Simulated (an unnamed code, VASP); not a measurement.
## Cu in VASP and in the unnamed code

```xyz
1
Lattice="0.0000 1.7816 1.7816 1.7816 0.0000 1.7816 1.7816 1.7816 0.0000" Properties=species:S:1:pos:R:3 pbc="T T T"
Cu    0.0000    0.0000    0.0000
```

Alike in both runs: functional PBEsol; k mesh 20 × 20 × 20; occupations gaussian, width 0.1 eV; no spin polarisation.

The unnamed code relaxed the structure, and its values are those at the end. VASP's run is a single point on that final structure, the one shown.

|  | VASP | unnamed code |
| --- | --- | --- |
| version | VASP 6.6.1 | unnamed code |
| potentials or method | VASP PAW PBE potentials, release 64 (Cu) | scalar-relativistic, plane waves, PAW |
| plane-wave cutoff (eV) | 600 | 520 |
| valence electrons in the cell | 11 | 19 |

The unnamed code gave:

```
gap on the k mesh at the Fermi level (eV) : none
pressure (GPa)                            : 0.0
```

Question: What did VASP give for the same quantities?

Answer: gap on the k mesh at the Fermi level (eV): none; pressure (GPa): 0.8.

VASP's potentials were made for PBE, not for PBEsol, and the unnamed code warns of the same on its side. A gap of «none» marks a metal or a gap that the smearing closes. VASP's potentials hold 11 valence electrons a cell and the unnamed code's 19, so a difference there can come from the potentials and not from the codes.

Run times:

- unnamed code: 30 s of wall time on 1 thread of an Arm Neoverse N1, started by `dft run input.yaml --threads 1 --pin off --max-ram 2048MiB --backend cpu --events-out ev --progress --plain --runs-dir out`.

Each time is that of a single run on a shared host, so it is rough. The unnamed code's time covers its whole relaxation, of 5 steps. The unnamed code was a development build.
